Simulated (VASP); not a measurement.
# HC4 in VASP: relaxation of the atoms with PBEsol

Aim: the relaxation of the atoms of HC4 with PBEsol.

Program: VASP 6.6.1. These are calculated values, not measurements. Logs are shortened: lines on timing, memory, paths and dates and some standing lists are left out, and cuts for length are marked.

## 1. The cell of the first run

The cell holds a slab with vacuum, 40 atoms: a = 5.026 Å, b = 5.026 Å, c = 21.719 Å, α = 90.00°, β = 90.00°, γ = 90.00°.

## 2. Relaxation of the atoms, PBEsol

Contents of INCAR:

```
  PREC = Accurate
  ENCUT = 520
  EDIFF = 1E-6
  ISMEAR = -1
  SIGMA = 0.05
  LREAL = Auto
  LASPH = True
  NELM = 80
  ALGO = Normal
  ISIF = 2
  LWAVE = False
  LCHARG = False
  GGA = PS
  IBRION = 2
  NSW = 100
  EDIFFG = -0.03
  LUSENCCL = False
```

Contents of KPOINTS:

```
regular mesh
0
Gamma
  3 3 1
```

Contents of POSCAR:

```
HC4
1.0
    3.5538030000      3.5538030000      0.0000000000
   -3.5538030000      3.5538030000      0.0000000000
    0.0000000000      0.0000000000     21.7191550000
C H
32 8
Direct
    0.9985220000      0.0867850000      0.3567340000
    0.0078810000      0.0005860000      0.5207860000
    0.5030520000      0.4086250000      0.3560020000
    0.4946470000      0.4976410000      0.5198520000
    0.2507990000      0.9935280000      0.3983950000
    0.2516480000      0.9960160000      0.5609790000
    0.7491930000      0.5036810000      0.3966410000
    0.7518390000      0.4939080000      0.5623340000
    0.0018500000      0.4114300000      0.3564530000
    0.0025290000      0.4986610000      0.5205740000
    0.4980370000      0.0887640000      0.3554010000
    0.5012410000      0.0027460000      0.5202920000
    0.2496080000      0.5017080000      0.3970610000
    0.2559920000      0.5013220000      0.5622650000
    0.7524030000      0.0024500000      0.3978790000
    0.7462590000      0.0027070000      0.5614250000
    0.2542540000      0.7521290000      0.4384570000
    0.2461070000      0.7497900000      0.6010150000
    0.7554560000      0.2489310000      0.4378320000
    0.7427310000      0.2377620000      0.6025770000
    0.0012390000      0.2552230000      0.4795030000
    0.0032980000      0.3417600000      0.6437690000
    0.5002440000      0.7555670000      0.4818230000
    0.4989360000      0.6612330000      0.6433560000
    0.2502330000      0.2515420000      0.4389250000
    0.2453820000      0.2499710000      0.6008380000
    0.7516790000      0.7518280000      0.4377860000
    0.7455480000      0.7523110000      0.6018600000
    0.0013560000      0.7539400000      0.4788840000
    0.9880800000      0.6501010000      0.6440700000
    0.5036750000      0.2443560000      0.4789630000
    0.5026860000      0.3410740000      0.6438540000
    0.0088830000      0.9100940000      0.3267760000
    0.5046140000      0.5891380000      0.3264420000
    0.0012850000      0.5933520000      0.3258220000
    0.4977990000      0.9085900000      0.3272540000
    0.9996900000      0.1594440000      0.6734870000
    0.4977440000      0.8364740000      0.6714710000
    0.9964100000      0.8400430000      0.6732810000
    0.5034930000      0.1612920000      0.6727890000
```

Potentials or basis: VASP PAW PBE potentials, release 64 (C, H).

Launch:

```
cat potpaw_PBE.64/C/POTCAR potpaw_PBE.64/H/POTCAR > POTCAR
mpirun -np 1 vasp_std > vasp.out
```

OUTCAR:

```text
PREC = Accurate
   ENCUT = 520
   EDIFF = 1E-6
   ISMEAR = -1
   LREAL = Auto
   LASPH = True
   NELM = 80
   ISIF = 2
   GGA = PS
   IBRION = 2
   NSW = 100
   EDIFFG = -0.03

 ion  position               nearest neighbor table
   1  0.999  0.087  0.357-  33 1.10  15 1.58   5 1.63   9 1.63
   2  0.008  0.001  0.521-   6 1.50  29 1.54  21 1.56  16 1.58
   3  0.503  0.409  0.356-  34 1.11   7 1.59  11 1.61  13 1.62
   4  0.495  0.498  0.520-  14 1.51  23 1.54  31 1.55   8 1.59
   5  0.251  0.994  0.398-  17 1.49  25 1.57  11 1.63   1 1.63
   6  0.252  0.996  0.561-   2 1.50  18 1.51  12 1.53  26 1.54
[... 24 lines left out ...]
  31  0.504  0.244  0.479-  12 1.51  25 1.54  19 1.55   4 1.55
  32  0.503  0.341  0.644-  40 1.10  20 1.59  24 1.61  26 1.66
  33  0.009  0.910  0.327-   1 1.10
  34  0.505  0.589  0.326-   3 1.11
  35  0.001  0.593  0.326-   9 1.13
  36  0.498  0.909  0.327-  11 1.09
  37  1.000  0.159  0.673-  22 1.12
  38  0.498  0.836  0.671-  24 1.07
  39  0.996  0.840  0.673-  30 1.15
  40  0.503  0.161  0.673-  32 1.10

  LATTYP: Found a simple tetragonal cell.
 ALAT       =     5.0258364006
 C/A-ratio  =     4.3215005959

  Lattice vectors:

 A1 = (   3.5538030000,   3.5538030000,   0.0000000000)
 A2 = (  -3.5538030000,   3.5538030000,   0.0000000000)
 A3 = (   0.0000000000,   0.0000000000,  21.7191550000)

Analysis of symmetry for initial positions (statically):
=====================================================================
 Subroutine PRICEL returns:
 Original cell was already a primitive cell.

 Routine SETGRP: Setting up the symmetry group for a
 simple tetragonal supercell.

 Subroutine GETGRP returns: Found  1 space group operations
 (whereof  1 operations were pure point group operations)
 out of a pool of 16 trial point group operations.

The static configuration has the point symmetry C_1 .

Analysis of symmetry for dynamics (positions and initial velocities):
=====================================================================
 Subroutine PRICEL returns:
 Original cell was already a primitive cell.

 Routine SETGRP: Setting up the symmetry group for a
 simple tetragonal supercell.

 Subroutine GETGRP returns: Found  1 space group operations
 (whereof  1 operations were pure point group operations)
 out of a pool of 16 trial point group operations.

The dynamic configuration has the point symmetry C_1 .

 Subroutine INISYM returns: Found  1 space group operations
 (whereof  1 operations are pure point group operations),
 and found     1 'primitive' translations

----------------------------------------------------------------------------------------

                                     Primitive cell

  volume of cell :     548.6048

  direct lattice vectors                    reciprocal lattice vectors
     3.553803000  3.553803000  0.000000000     0.140694349  0.140694349 -0.000000000
    -3.553803000  3.553803000  0.000000000    -0.140694349  0.140694349  0.000000000
     0.000000000  0.000000000 21.719155000     0.000000000 -0.000000000  0.046042307

  length of vectors
     5.025836401  5.025836401 21.719155000     0.198971857  0.198971857  0.046042307

  position of ions in fractional coordinates (direct lattice)
     0.998522000  0.086785000  0.356734000
     0.007881000  0.000586000  0.520786000
     0.503052000  0.408625000  0.356002000
     0.494647000  0.497641000  0.519852000
     0.250799000  0.993528000  0.398395000
     0.251648000  0.996016000  0.560979000
[... 32 lines left out ...]
     0.996410000  0.840043000  0.673281000
     0.503493000  0.161292000  0.672789000

  ion indices of the primitive-cell ions
   primitive index   ion index
                 1           1
                 2           2
                 3           3
                 4           4
                 5           5
                 6           6
[... 32 lines left out ...]
                39          39
                40          40

----------------------------------------------------------------------------------------

 KPOINTS: regular mesh

Automatic generation of k-mesh.
 Grid dimensions read from file:
 generate k-points for:    3    3    1

 Generating k-lattice:

  Cartesian coordinates                     Fractional coordinates (reciprocal lattice)
     0.046898116  0.046898116 -0.000000000     0.333333333  0.000000000  0.000000000
    -0.046898116  0.046898116  0.000000000     0.000000000  0.333333333  0.000000000
     0.000000000 -0.000000000  0.046042307     0.000000000  0.000000000  1.000000000

  Length of vectors
     0.066323952  0.066323952  0.046042307

  Shift w.r.t. Gamma in fractional coordinates (k-lattice)
     0.000000000  0.000000000  0.000000000

 Subroutine IBZKPT returns following result:
 ===========================================

 Found      5 irreducible k-points:

 Following reciprocal coordinates:
            Coordinates               Weight
  0.000000  0.000000  0.000000      1.000000
  0.333333  0.000000  0.000000      2.000000
  0.000000  0.333333  0.000000      2.000000
  0.333333  0.333333  0.000000      2.000000
 -0.333333  0.333333  0.000000      2.000000
   k-points           NKPTS =      5   k-points in BZ     NKDIM =      5   number of bands    NBANDS=     89
   number of dos      NEDOS =    301   number of ions     NIONS =     40
   total plane-waves  NPLWV = 259200
   dimension x,y,z NGX =    40 NGY =   40 NGZ =  162
   dimension x,y,z NGXF=    80 NGYF=   80 NGZF=  324
   ions per type =              32   8
   NGX,Y,Z   is equivalent  to a cutoff of  13.23, 13.23, 12.40 a.u.
   NGXF,Y,Z  is equivalent  to a cutoff of  26.46, 26.46, 24.80 a.u.
 SYSTEM =  unknown system
   PREC   = accura    normal or accurate (medium, high low for compatibility)
   ISTART =      0    job   : 0-new  1-cont  2-samecut
   ICHARG =      2    charge: 1-file 2-atom 10-const
   ISPIN  =      1    spin polarized calculation?
   LNONCOLLINEAR =      F non collinear calculations
   LSORBIT =      F    spin-orbit coupling
   LASPH  =      T    aspherical Exc in radial PAW
   ENCUT  =  520.0 eV  38.22 Ry    6.18 a.u.   9.34  9.34 40.38*2*pi/ulx,y,z
   NELM   =     80;   NELMIN=  2; NELMDL= -5     # of ELM steps
   EDIFF  = 0.1E-05   stopping-criterion for ELM
   LREAL  =      T    real-space projection
   EDIFFG = -.3E-01   stopping-criterion for IOM
   NSW    =    100    number of steps for IOM
   IBRION =      2    ionic relax: 0-MD 1-quasi-New 2-CG
   NFREE  =      1    steps in history (QN), initial steepest desc. (CG)
   ISIF   =      2    stress and relaxation
   ISYM   =      2    0-nonsym 1-usesym 2-fastsym
   POTIM  = 0.5000    time-step for ionic-motion
   TEBEG  =    0.0;   TEEND  =   0.0 temperature during run
   PSTRESS=    0.0 pullay stress
   NELECT =     136.0000    total number of electrons
   NUPDOWN=      -1.0000    fix difference up-down
   EMIN   =  10.00;   EMAX   =-10.00  energy-range for DOS
   EFERMI =   0.00;   METHOD = LEGACY
   ISMEAR =    -1;   SIGMA  =   0.05  broadening in eV -4-tet -1-fermi 0-gaus
   EFERMI_NEDOS =   21; number of points for ismear=-14 and -15
   IALGO  =     38    algorithm
   IMIX   =      4    mixing-type and parameters
     AMIX     =   0.40;   BMIX     =  1.00
     AMIX_MAG =   1.60;   BMIX_MAG =  1.00
  volume/ion in A,a.u.               =      13.72        92.55
  Fermi-wavevector in a.u.,A,eV,Ry     =   1.028414  1.943420 14.389999  1.057635
  Thomas-Fermi vector in A             =   2.162409
   LORBIT       =      0    0 simple, 1 ext, 2 COOP (PROOUT), +10 PAW based schemes
   GGA     = PS    functional components
   LHFCALC =     F    Hartree Fock is set to
   AEXX    =    0.0000 exact exchange contribution
   IVDW    =     0    specifies the selected vdW correction
   LEPSILON=     F    determine dielectric tensor
   LRPA    =     F    only Hartree local field effects (RPA)
 conjugate gradient relaxation of ions
 non-spin polarized calculation
  energy-cutoff  :      520.00
  volume of cell :      548.60
 maximum number of plane-waves:     14813
 NGX is ok and might be reduce to    40

--------------------------------------- Ionic step        1  -------------------------------------------

 number of electron     136.0000004 magnetization

 Free energy of the ion-electron system (eV)
  ---------------------------------------------------
  ext. energy  EPLUGINS =         0.00000000
  ---------------------------------------------------
  free energy    TOTEN  =      -322.66886435 eV

  energy without entropy =     -322.66886435  energy(sigma->0) =     -322.66886435

------------------------ aborting loop because EDIFF is reached ----------------------------------------

  FORCE on cell =-STRESS in cart. coord.  units (eV):
  Direction    XX          YY          ZZ          XY          YZ          ZX
  --------------------------------------------------------------------------------------
  -------------------------------------------------------------------------------------
  Total      -20.8703690    -19.5896544     11.7457337     28.6705839      2.6949309     -0.6704669
  in kB      -60.9510358    -57.2107626     34.3029217     83.7312356      7.8704325     -1.9580704
  external PRESSURE =     -27.9529589 kB  Pullay stress =       0.0000000 kB
[... 203 lines left out ...]
  FREE ENERGIE OF THE ION-ELECTRON SYSTEM (eV)
  ---------------------------------------------------
  free  energy   TOTEN  =      -329.0646074108 eV

  energy  without entropy=     -329.0646074107  energy(sigma->0) =     -329.06460741

[... ionic steps 4 to 23 ...]

--------------------------------------- Ionic step       24  -------------------------------------------

 number of electron     136.0000009 magnetization

------------------------ aborting loop because EDIFF is reached ----------------------------------------
[... 143 lines left out ...]
--------------------------------------- Ionic step       26  -------------------------------------------

 number of electron     136.0000009 magnetization

 Free energy of the ion-electron system (eV)
  ---------------------------------------------------
  ext. energy  EPLUGINS =         0.00000000
  ---------------------------------------------------
  free energy    TOTEN  =      -333.55493347 eV

  energy without entropy =     -333.55493347  energy(sigma->0) =     -333.55493347

 E-fermi :   1.3721     XC(G=0):  -5.6901

 val. band max:        0.1674466716   @ k =   0.0000   0.3333   0.0000
 cond. band min:       3.7222707641   @ k =   0.0000   0.0000   0.0000
 fundamental gap:      3.5548240926
 Fermi energy:         1.3720875952

 k-point     1 :       0.0000    0.0000    0.0000
  band No.  band energies     occupation
      1     -20.1309      2.00000
      2     -19.0185      2.00000
      3     -17.0370      2.00000
      4     -15.7153      2.00000
      5     -15.5953      2.00000
      6     -15.4998      2.00000
[... 404 lines left out ...]
     79       6.8872      0.00000
     80       6.9298      0.00000
 [bands above 80 left out]

------------------------ aborting loop because EDIFF is reached ----------------------------------------

  FORCE on cell =-STRESS in cart. coord.  units (eV):
  Direction    XX          YY          ZZ          XY          YZ          ZX
  --------------------------------------------------------------------------------------
  -------------------------------------------------------------------------------------
  Total       -6.0220028     -6.0506626     -0.2706171      9.9615497     -0.1295022      0.3093542
  in kB      -17.5870063    -17.6707060     -0.7903259     29.0922873     -0.3782057      0.9034558
  external PRESSURE =     -12.0160128 kB  Pullay stress =       0.0000000 kB
[... 55 lines left out ...]
  FREE ENERGIE OF THE ION-ELECTRON SYSTEM (eV)
  ---------------------------------------------------
  free  energy   TOTEN  =      -333.5549334700 eV

  energy  without entropy=     -333.5549334699  energy(sigma->0) =     -333.55493347

 reached required accuracy - stopping structural energy minimisation
```

Run time: 24 min. Hardware: 1 × NVIDIA H100 80GB with 1 thread of AMD EPYC 7R13 (Zen 3), shared host; peak memory 1.6 GiB.

What came out:

- Free energy: -333.5549 eV
- Energy gained by relaxing: 272.2 meV/atom
- Ionic steps: 26
- Largest force after relaxing: 0.028 eV/Å
- Band gap on the k mesh: 3.55 eV

Forces on the atoms (eV/Å):
```
C    0.002  0.005 -0.003
C    0.006 -0.003  0.000
C    0.001 -0.010  0.000
C   -0.016 -0.004 -0.001
C   -0.012  0.011 -0.003
C    0.013 -0.013 -0.001
C    0.004 -0.003  0.006
C    0.017 -0.011  0.001
C    0.000 -0.005 -0.001
C    0.001 -0.003 -0.008
C    0.001  0.004 -0.003
C    0.003  0.004  0.009
C    0.003  0.002  0.004
C    0.019  0.000  0.001
C   -0.015  0.002  0.002
C    0.004 -0.019 -0.014
C   -0.012  0.004  0.004
C    0.001 -0.018 -0.001
C   -0.004  0.013 -0.009
C    0.001  0.025 -0.013
C   -0.011 -0.003  0.015
C    0.002  0.005 -0.012
C    0.006  0.004 -0.008
C    0.003  0.009  0.010
C   -0.011  0.007 -0.005
C   -0.004  0.005 -0.008
C   -0.009  0.014  0.006
C    0.013 -0.014  0.005
C   -0.012 -0.007 -0.008
C   -0.001  0.011  0.016
C    0.013 -0.006  0.005
C   -0.001 -0.010  0.014
H   -0.007  0.004 -0.003
H   -0.006  0.005 -0.002
H   -0.004  0.003  0.002
H   -0.007  0.005 -0.006
H    0.004 -0.001  0.001
H    0.006 -0.004  0.010
H    0.005 -0.006  0.001
H    0.004  0.000 -0.003
```

Step by step:
```
step  energy change (eV)  largest force (eV/Å)  pressure (GPa)
   1              0.0000                8.0221           -2.80
   2              3.7749               10.5367            5.90
   3             -6.3957                2.1991           -0.79
   4             -7.8395                2.8176           -1.19
   5             -7.8701                2.2259           -1.19
   6             -8.7863                2.0838           -1.52
   7             -8.8032                1.6667           -1.53
   8             -9.8187                1.6194           -0.92
   9             -9.9551                2.2873           -0.53
  10            -10.5989                0.9535           -0.40
  11            -10.6335                1.6248           -0.32
  12            -10.8084                0.7437           -0.32
  13            -10.8098                0.6956           -0.33
  14            -10.8530                0.2885           -0.36
  15            -10.8530                0.2937           -0.36
  16            -10.8654                0.1977           -0.47
  17            -10.8661                0.2862           -0.50
  18            -10.8754                0.1509           -0.69
  19            -10.8763                0.1952           -0.77
  20            -10.8811                0.1088           -0.92
  21            -10.8812                0.1223           -0.95
  22            -10.8843                0.0949           -1.06
  23            -10.8845                0.1093           -1.10
  24            -10.8855                0.1031           -1.19
  25            -10.8856                0.0617           -1.17
  26            -10.8861                0.0284           -1.20
```

Final structure:
```xyz
40
Lattice="3.5538 3.5538 0.0000 -3.5538 3.5538 0.0000 0.0000 0.0000 21.7192" Properties=species:S:1:pos:R:3 pbc="T T T"
C    -0.3163    0.3197    7.8064
C    -3.5411    3.5440   11.3592
C     0.3185    3.2393    7.8228
C    -0.0110    3.5678   11.2465
C     0.8313    0.9490    8.6107
C    -2.6548    4.4342   12.2847
C     0.9561    4.3783    8.6344
C     0.8751    4.4580   12.0973
C    -1.4585    1.4624    7.8227
C    -1.7881    1.7909   11.2465
C     1.4606    2.0965    7.8066
C    -1.7642    5.3207   11.3590
C    -0.8207    2.6013    8.6345
C    -0.9019    2.6809   12.0973
C     2.6082    2.7261    8.6105
C    -0.8777    6.2111   12.2850
C    -1.7822    3.5628    9.4279
C    -1.7144    3.4935   13.1018
C     1.7953    3.5385    9.6153
C     1.7145    3.6179   13.0783
C    -0.8718    0.8751   10.4658
C    -1.2015    1.2033   13.8903
C    -0.8959    4.4528   10.3535
C    -0.5672    4.1227   13.9057
C     0.0186    1.7617    9.6153
C    -0.0624    1.8413   13.0782
C    -0.0054    5.3395    9.4278
C     0.0623    5.2705   13.1018
C    -2.6725    2.6761   10.3536
C    -2.3439    2.3457   13.9060
C     0.9047    2.6521   10.4660
C     0.5753    2.9807   13.8896
H    -0.0150    0.0195    6.7864
H     0.0051    3.5529    6.8105
H    -1.7719    1.7764    6.8104
H     1.7617    1.7958    6.7867
H    -0.8876    0.8892   14.9023
H    -0.8683    4.4238   14.9254
H    -2.6446    2.6469   14.9261
H     0.8886    2.6665   14.9020
```

Levels at points of the mesh, in eV from the valence-band top:
| k point | band 65 | band 66 | band 67 | band 68 | band 69 | band 70 | band 71 | band 72 |
| --- | --- | --- | --- | --- | --- | --- | --- | --- |
| (0.00, 0.00, 0.00) | -1.18 | -0.52 | -0.18 | -0.02 | 3.55 | 3.61 | 4.65 | 5.26 |

Caveat: there is no dipole correction, which matters where the two faces differ; the PAW data sets were made with another functional, which shifts forces and pressure a little.
